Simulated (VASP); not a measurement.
# LiGaO (P6/mmm) in VASP: a series of runs

LiGaO is run at these levels: PBE; tasks: single point.

Program: VASP 6.6.1. These are calculated values, not measurements. Logs are shortened: lines on timing, memory, paths and dates and some standing lists are left out, and cuts for length are marked.

**1. The cell of the first run**

The structure is hexagonal, space group P6/mmm (No. 191). The conventional cell has a = 3.740 Å, b = 3.740 Å, c = 6.319 Å, α = 90.00°, β = 90.00°, γ = 120.00°. Li (site symmetry 6/mmm) has 6 O at 2.16 Å within 2.9 Å. Within 2.9 Å of Li (site symmetry 6/mmm) lie 6 Ga at 2.16 Å. Within 2.9 Å of Ga (site symmetry -6m2) lie 3 Li at 2.16 Å and 3 Ga at 2.16 Å. Within 2.9 Å of O (site symmetry -6m2) lie 3 Li at 2.16 Å and 3 O at 2.16 Å.

The cell was generated, and may not be a known phase.

**2. Single point, PBE, collinear spin, ferromagnetic start**

INCAR reads:

```
SYSTEM = LiGaO
PREC = Accurate
ENCUT = 520
EDIFF = 1E-6
ISMEAR = 0
SIGMA = 0.1
LREAL = .False.
LASPH = .True.
NELM = 150
ALGO = Normal
ISIF = 2
LWAVE = .False.
LCHARG = .False.
ISPIN = 2
MAGMOM = 0 0 0 0 1 1
LORBIT = 11
GGA = PE
NBANDS = 35
```

KPOINTS reads:

```
Automatic mesh
0
Gamma
  6 6 4
  0 0 0
```

POSCAR reads:

```
LiGaO
1.0
    3.7404969800      0.0000000000      0.0000000000
   -1.8702484900      3.2393654100      0.0000000000
    0.0000000000      0.0000000000      6.3192398300
Li Ga O
2 2 2
Direct
    0.0000000000      0.0000000000      0.0000000000
    0.0000000000      0.0000000000      0.5000000000
    0.3333333300      0.6666666700      0.5000000000
    0.6666666700      0.3333333300      0.5000000000
    0.3333333300      0.6666666700      0.0000000000
    0.6666666700      0.3333333300      0.0000000000
```

Potentials or basis: VASP PAW PBE potentials, release 64 (Li_sv, Ga_d, O).

Launch:

```
cat potpaw_PBE.64/Li_sv/POTCAR potpaw_PBE.64/Ga_d/POTCAR potpaw_PBE.64/O/POTCAR > POTCAR
mpirun -np 1 vasp_std > vasp.out
```

OUTCAR:

```text
SYSTEM = LiGaO
   PREC = Accurate
   ENCUT = 520
   EDIFF = 1E-6
   ISMEAR = 0
   LREAL = .False.
   LASPH = .True.
   NELM = 150
   ISIF = 2
   ISPIN = 2
   LORBIT = 11
   GGA = PE

 ion  position               nearest neighbor table
   1  0.000  0.000  0.000-   5 2.16   6 2.16   6 2.16   5 2.16   6 2.16   5 2.16
   2  0.000  0.000  0.500-   3 2.16   4 2.16   4 2.16   3 2.16   4 2.16   3 2.16
   3  0.333  0.667  0.500-   2 2.16   4 2.16   4 2.16   2 2.16   2 2.16   4 2.16
   4  0.667  0.333  0.500-   2 2.16   3 2.16   3 2.16   2 2.16   2 2.16   3 2.16
   5  0.333  0.667  0.000-   1 2.16   1 2.16   1 2.16
   6  0.667  0.333  0.000-   1 2.16   1 2.16   1 2.16

  LATTYP: Found a hexagonal cell.
 ALAT       =     3.7404969800
 C/A-ratio  =     1.6894118252

  Lattice vectors:

 A1 = (   3.7404969800,   0.0000000000,   0.0000000000)
 A2 = (  -1.8702484900,   3.2393654100,   0.0000000000)
 A3 = (   0.0000000000,   0.0000000000,   6.3192398300)

Analysis of symmetry for initial positions (statically):
=====================================================================
 Subroutine PRICEL returns:
 Original cell was already a primitive cell.

 Routine SETGRP: Setting up the symmetry group for a
 hexagonal supercell.

 Subroutine GETGRP returns: Found 24 space group operations
 (whereof 24 operations were pure point group operations)
 out of a pool of 24 trial point group operations.

The static configuration has the point symmetry D_6h.

Analysis of symmetry for dynamics (positions and initial velocities):
=====================================================================
 Subroutine PRICEL returns:
 Original cell was already a primitive cell.

 Routine SETGRP: Setting up the symmetry group for a
 hexagonal supercell.

 Subroutine GETGRP returns: Found 24 space group operations
 (whereof 24 operations were pure point group operations)
 out of a pool of 24 trial point group operations.

The dynamic configuration has the point symmetry D_6h.

Analysis of structural, dynamic, and magnetic symmetry:
=====================================================================
 Subroutine PRICEL returns:
 Original cell was already a primitive cell.

 Routine SETGRP: Setting up the symmetry group for a
 hexagonal supercell.

 Subroutine GETGRP returns: Found 24 space group operations
 (whereof 24 operations were pure point group operations)
 out of a pool of 24 trial point group operations.

The overall configuration has the point symmetry D_6h.

 Subroutine INISYM returns: Found 24 space group operations
 (whereof 24 operations are pure point group operations),
 and found     1 'primitive' translations

----------------------------------------------------------------------------------------

                                     Primitive cell

  volume of cell :      76.5692

  direct lattice vectors                    reciprocal lattice vectors
     3.740496980  0.000000000  0.000000000     0.267344154  0.154351219  0.000000000
    -1.870248490  3.239365410  0.000000000     0.000000000  0.308702438  0.000000000
     0.000000000  0.000000000  6.319239830     0.000000000  0.000000000  0.158246882

  length of vectors
     3.740496980  3.740496982  6.319239830     0.308702438  0.308702438  0.158246882

  position of ions in fractional coordinates (direct lattice)
     0.000000000  0.000000000  0.000000000
     0.000000000  0.000000000  0.500000000
     0.333333330  0.666666670  0.500000000
     0.666666670  0.333333330  0.500000000
     0.333333330  0.666666670  0.000000000
     0.666666670  0.333333330  0.000000000

  ion indices of the primitive-cell ions
   primitive index   ion index
                 1           1
                 2           2
                 3           3
                 4           4
                 5           5
                 6           6

----------------------------------------------------------------------------------------

 KPOINTS: Automatic mesh
[... 27 lines left out ...]
  0.333333 -0.000000  0.000000      6.000000
  0.500000  0.000000  0.000000      3.000000
  0.166667  0.166667  0.000000      6.000000
  0.333333  0.166667  0.000000     12.000000
[... 13 lines left out ...]
  0.333333  0.166667  0.500000     12.000000
  0.333333  0.333333  0.500000      2.000000
   k-points           NKPTS =     21   k-points in BZ     NKDIM =     21   number of bands    NBANDS=     35
   number of dos      NEDOS =    301   number of ions     NIONS =      6
   total plane-waves  NPLWV =  37632
   dimension x,y,z NGX =    28 NGY =   28 NGZ =   48
   dimension x,y,z NGXF=    56 NGYF=   56 NGZF=   96
   ions per type =               2   2   2
   NGX,Y,Z   is equivalent  to a cutoff of  12.44, 12.44, 12.63 a.u.
   NGXF,Y,Z  is equivalent  to a cutoff of  24.89, 24.89, 25.26 a.u.
 SYSTEM =  LiGaO
   PREC   = accura    normal or accurate (medium, high low for compatibility)
   ISTART =      0    job   : 0-new  1-cont  2-samecut
   ICHARG =      2    charge: 1-file 2-atom 10-const
   ISPIN  =      2    spin polarized calculation?
   LNONCOLLINEAR =      F non collinear calculations
   LSORBIT =      F    spin-orbit coupling
   LASPH  =      T    aspherical Exc in radial PAW
   ENCUT  =  520.0 eV  38.22 Ry    6.18 a.u.   6.95  6.95 11.75*2*pi/ulx,y,z
   NELM   =    150;   NELMIN=  2; NELMDL= -5     # of ELM steps
   EDIFF  = 0.1E-05   stopping-criterion for ELM
   LREAL  =      F    real-space projection
   EDIFFG = 0.1E-04   stopping-criterion for IOM
   NSW    =      0    number of steps for IOM
   IBRION =     -1    ionic relax: 0-MD 1-quasi-New 2-CG
   NFREE  =      0    steps in history (QN), initial steepest desc. (CG)
   ISIF   =      2    stress and relaxation
   ISYM   =      2    0-nonsym 1-usesym 2-fastsym
   POTIM  = 0.5000    time-step for ionic-motion
   TEBEG  =    0.0;   TEEND  =   0.0 temperature during run
   PSTRESS=    0.0 pullay stress
   NELECT =      44.0000    total number of electrons
   NUPDOWN=      -1.0000    fix difference up-down
   EMIN   =  10.00;   EMAX   =-10.00  energy-range for DOS
   EFERMI =   0.00;   METHOD = LEGACY
   ISMEAR =     0;   SIGMA  =   0.10  broadening in eV -4-tet -1-fermi 0-gaus
   EFERMI_NEDOS =   21; number of points for ismear=-14 and -15
   IALGO  =     38    algorithm
   IMIX   =      4    mixing-type and parameters
     AMIX     =   0.40;   BMIX     =  1.00
     AMIX_MAG =   1.60;   BMIX_MAG =  1.00
  volume/ion in A,a.u.               =      12.76        86.12
  Fermi-wavevector in a.u.,A,eV,Ry     =   1.361051  2.572013 25.204242  1.852459
  Thomas-Fermi vector in A             =   2.487660
   LORBIT       =     11    0 simple, 1 ext, 2 COOP (PROOUT), +10 PAW based schemes
   GGA     = PE    functional components
   LHFCALC =     F    Hartree Fock is set to
   AEXX    =    0.0000 exact exchange contribution
   IVDW    =     0    specifies the selected vdW correction
   LEPSILON=     F    determine dielectric tensor
   LRPA    =     F    only Hartree local field effects (RPA)
 spin polarized calculation
 Gauss-broadening in eV      SIGMA  =   0.10
  energy-cutoff  :      520.00
  volume of cell :       76.57
 maximum number of plane-waves:      2074
 NGX is ok and might be reduce to    28
   NGX = 13   NGY = 13   NGZ = 23

 number of electron      44.0000011 magnetization       0.7562521

 Free energy of the ion-electron system (eV)
  ---------------------------------------------------
  ext. energy  EPLUGINS =         0.00000000
  ---------------------------------------------------
  free energy    TOTEN  =       -16.56242690 eV

  energy without entropy =      -16.54521688  energy(sigma->0) =      -16.55382189

 E-fermi :   2.9373     XC(G=0):  -9.9336

 val. band max:        2.8833799753   @ k =   0.3333  -0.0000   0.2500
 cond. band min:       2.9430920119   @ k =   0.1667  -0.0000   0.5000
 fundamental gap:      0.0597120366
 Fermi energy:         2.9373055186

 spin component 1

 k-point     1 :       0.0000    0.0000    0.0000
  band No.  band energies     occupation
      1     -42.8426      1.00000
      2     -41.3533      1.00000
      3     -15.4079      1.00000
      4     -12.6486      1.00000
      5     -12.3781      1.00000
      6     -12.3781      1.00000
[... 766 lines left out ...]
     33      15.8060      0.00000
     34      16.7124      0.00000
 Fermi energy:         2.9373055186

 spin component 2

 k-point     1 :       0.0000    0.0000    0.0000
  band No.  band energies     occupation
      1     -42.8445      1.00000
      2     -41.3446      1.00000
      3     -14.7911      1.00000
      4     -12.6513      1.00000
      5     -12.3805      1.00000
      6     -12.3805      1.00000
[... 766 lines left out ...]
     33      15.7953      0.00000
     34      16.9286      0.00000
 [bands above 34 left out]

------------------------ aborting loop because EDIFF is reached ----------------------------------------

  FORCE on cell =-STRESS in cart. coord.  units (eV):
  Direction    XX          YY          ZZ          XY          YZ          ZX
  --------------------------------------------------------------------------------------
  -------------------------------------------------------------------------------------
  Total       19.4643330     19.4643330     -3.0917798      0.0000000      0.0000000      0.0000000
  in kB      407.2827544    407.2827550    -64.6941560      0.0000000      0.0000000      0.0000000
  external PRESSURE =     249.9571178 kB  Pullay stress =       0.0000000 kB

 VOLUME and BASIS-vectors are now :
 -----------------------------------------------------------------------------
  energy-cutoff  :      520.00
  volume of cell :       76.57
      direct lattice vectors                 reciprocal lattice vectors
     3.740496980  0.000000000  0.000000000     0.267344154  0.154351219  0.000000000
    -1.870248490  3.239365410  0.000000000     0.000000000  0.308702438  0.000000000
     0.000000000  0.000000000  6.319239830     0.000000000  0.000000000  0.158246882

 POSITION                                       TOTAL-FORCE (eV/Angst)
 -----------------------------------------------------------------------------------
      0.00000      0.00000      0.00000         0.000000      0.000000     -0.000000
      0.00000      0.00000      3.15962         0.000000      0.000000     -0.000000
     -0.00000      2.15958      3.15962         0.000000      0.000000      0.000000
      1.87025      1.07979      3.15962        -0.000000      0.000000     -0.000000
     -0.00000      2.15958      0.00000        -0.000000      0.000000     -0.000000
      1.87025      1.07979      0.00000         0.000000      0.000000     -0.000000
 -----------------------------------------------------------------------------------
    total drift:                                0.000000      0.000000      0.000000

  FREE ENERGIE OF THE ION-ELECTRON SYSTEM (eV)
  ---------------------------------------------------
  free  energy   TOTEN  =       -16.5624268963 eV

  energy  without entropy=      -16.5452168784  energy(sigma->0) =      -16.55382189

 total charge

# of ion       s       p       d       tot
------------------------------------------
    1        2.012   0.040   0.000   2.053
    2        2.082   0.208   0.000   2.290
    3        1.035   1.177   9.978  12.190
    4        1.035   1.177   9.978  12.190
    5        1.623   3.098   0.000   4.722
    6        1.623   3.098   0.000   4.722
--------------------------------------------------
tot          9.411   8.800  19.956  38.167

 magnetization (x)

# of ion       s       p       d       tot
------------------------------------------
    1        0.001   0.002   0.000   0.004
    2        0.000  -0.002   0.000  -0.002
    3        0.000  -0.008  -0.002  -0.010
    4        0.000  -0.008  -0.002  -0.010
    5        0.006   0.328   0.000   0.334
    6        0.006   0.328   0.000   0.334
--------------------------------------------------
tot          0.014   0.639  -0.003   0.650
```

Wall time 3.4 min (1 thread of Oxide Virtual Turin-like, shared host); peak memory 0.22 GiB.

Results:

| Quantity | Value |
| --- | --- |
| Free energy | -16.5624 eV |
| Net moment | 0.76 μB per cell |
| Site moments | Li +0.00, -0.00; Ga -0.01; O +0.33 μB |
| Valence electrons inside the program's atomic spheres | Li 2.05, 2.29; Ga 12.19; O 4.72 |

Caveat: the cutoff is under 1.25 times the usual one of these potentials, so pressure, stress and relaxed cells hold a basis-set (Pulay) error; a moment this small can come from the mesh or the smearing.

**3. Single point, PBE, collinear spin, ferromagnetic start**

This run uses another cell than the first one, of 12.91 Å³/atom.

INCAR reads:

```
PREC = Accurate ; ENCUT = 520
EDIFF = 1E-6 ; ISMEAR = 0
SIGMA = 0.1 ; LREAL = False
LASPH = True ; NELM = 150
ALGO = Normal ; ISIF = 2
LWAVE = False ; LCHARG = False
ISPIN = 2 ; MAGMOM = 0 0 0 0 1 1
LORBIT = 11 ; GGA = PE
NBANDS = 35
```

KPOINTS reads:

```
regular mesh
0
Gamma
  6 6 4
```

POSCAR reads:

```
LiGaO
1.0
    4.7375900870      0.0000000000      0.0000000000
   -2.3687950435      4.1028733680      0.0000000000
    0.0000000000      0.0000000000      3.9859305103
Li Ga O
2 2 2
Direct
    0.0000000000      0.0000000000      0.0000000000
    0.0000000000      0.0000000000      0.5000000000
    0.3333333333      0.6666666667      0.5000000000
    0.6666666667      0.3333333333      0.5000000000
    0.3333333333      0.6666666667      0.0000000000
    0.6666666667      0.3333333333      0.0000000000
```

Potentials or basis: VASP PAW PBE potentials, release 64 (Li_sv, Ga_d, O).

Launch:

```
cat potpaw_PBE.64/Li_sv/POTCAR potpaw_PBE.64/Ga_d/POTCAR potpaw_PBE.64/O/POTCAR > POTCAR
mpirun -np 1 vasp_std > vasp.out
```

Run time: 1.8 min. Hardware: 1 thread of Oxide Virtual Turin-like, shared host; peak memory 0.23 GiB.

Results (log left out):

| Item | Value |
| --- | --- |
| Free energy | -21.3473 eV |
| Band gap on the k mesh | zero (filled and empty bands overlap) |
| Net moment | 0.00 μB per cell |
| Valence electrons inside the program's atomic spheres | Li 2.04, 2.12; Ga 11.59; O 4.89 |

Levels at points of the mesh, in eV from the Fermi level:
Spin up:
```tsv
k point	band 19	band 20	band 21	band 22	band 23	band 24	band 25	band 26
(0.00, 0.00, 0.00)	-3.42	-1.90	-1.90	1.91	2.48	2.48	2.55	2.55
(0.50, 0.00, 0.00)	-4.16	-1.36	-1.13	-0.85	0.95	1.98	3.09	6.49
(0.00, 0.00, 0.50)	-1.22	-1.22	0.34	0.75	0.75	1.56	1.90	1.90
(0.50, 0.00, 0.50)	-1.31	-1.17	-1.09	-0.60	0.59	3.58	3.62	4.83
```
Spin down:
| k point | band 18 | band 19 | band 20 | band 21 | band 22 | band 23 | band 24 | band 25 | band 26 | band 27 |
| --- | --- | --- | --- | --- | --- | --- | --- | --- | --- | --- |
| (0.00, 0.00, 0.00) | -3.42 | -3.42 | -1.90 | -1.90 | 1.91 | 2.48 | 2.48 | 2.55 | 2.55 | 3.42 |
| (0.50, 0.00, 0.00) | -4.30 | -4.16 | -1.36 | -1.13 | -0.85 | 0.96 | 1.98 | 3.09 | 6.49 | 6.86 |
| (0.00, 0.00, 0.50) | -2.54 | -1.22 | -1.22 | 0.34 | 0.75 | 0.75 | 1.56 | 1.90 | 1.90 | 5.61 |
| (0.50, 0.00, 0.50) | -2.80 | -1.31 | -1.17 | -1.09 | -0.60 | 0.59 | 3.58 | 3.62 | 4.83 | 7.30 |

Caveat: the k points lie up to 0.39 Å⁻¹ apart, too coarse for converged energies and pressures of a metal; the cutoff is under 1.25 times the usual one of these potentials, so pressure, stress and relaxed cells hold a basis-set (Pulay) error.

The gap in the log of VASP goes by the Fermi energy; the results here count the filled bands.